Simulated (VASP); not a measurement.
Set up this calculation in VASP 6.6.1, as the native input.

* Task: single point
* Functional: LDA
* Potentials or basis: VASP PAW LDA potentials, release 64 (Hg_sv_GW)
* Cutoff: 550 eV
* k mesh: 18 × 18 × 18
* Occupations: gaussian, width 0.15 eV
* Spin: no spin polarisation
* Dipole correction: no
* Further INCAR settings: ALGO = Normal; EDIFF = 1e-06; NBANDS = 16

The structure of Hg lies in POSCAR:

```
Hg
1.0
    1.7300004553      0.9988162286      2.2340000000
   -1.7300004553      0.9988162286      2.2340000000
    0.0000000000     -1.9976324571      2.2340000000
Hg
1
Direct
    0.0000000000      0.0000000000      0.0000000000
```

These files were run (other wordings do the same):

INCAR

```
SYSTEM = Hg
PREC     = Accurate       ! precision mode
ENCUT    = 550            ! plane-wave cutoff, eV
EDIFF    = 1E-6           ! SCF threshold, eV
ISMEAR   = 0              ! smearing method
SIGMA    = 0.15           ! smearing width, eV
LREAL    = .False.        ! projectors in reciprocal space
LASPH    = .True.         ! aspherical terms in the spheres
NELM     = 120            ! most SCF steps
ALGO     = Normal         ! electronic algorithm
ISIF     = 2              ! what is computed and relaxed
LWAVE    = .False.        ! write WAVECAR
LCHARG   = .False.        ! write CHGCAR
NBANDS   = 16             ! bands
GGA_COMPAT= .False.
```

KPOINTS

```
Automatic mesh
0
Gamma
  18 18 18
  0 0 0
```

Potentials or basis: VASP PAW LDA potentials, release 64 (Hg_sv_GW).

Run with:

```bash
$ cat potpaw_LDA.64/Hg_sv_GW/POTCAR > POTCAR
$ mpirun -np 1 vasp_std > vasp.out
```

Results of the run:

```yaml
Pressure: -1.7 GPa
Band_gap_on_the_k_mesh: zero (bands 10 and 11 overlap by 3.26 eV)
```

Caveat: spin-orbit coupling is left out, which moves the levels of the heavy elements.

Wall time 52 s on 1 thread of Intel(R) Xeon(R) 6975P-C (Granite Rapids), on a shared host, peak memory 0.36 GiB.
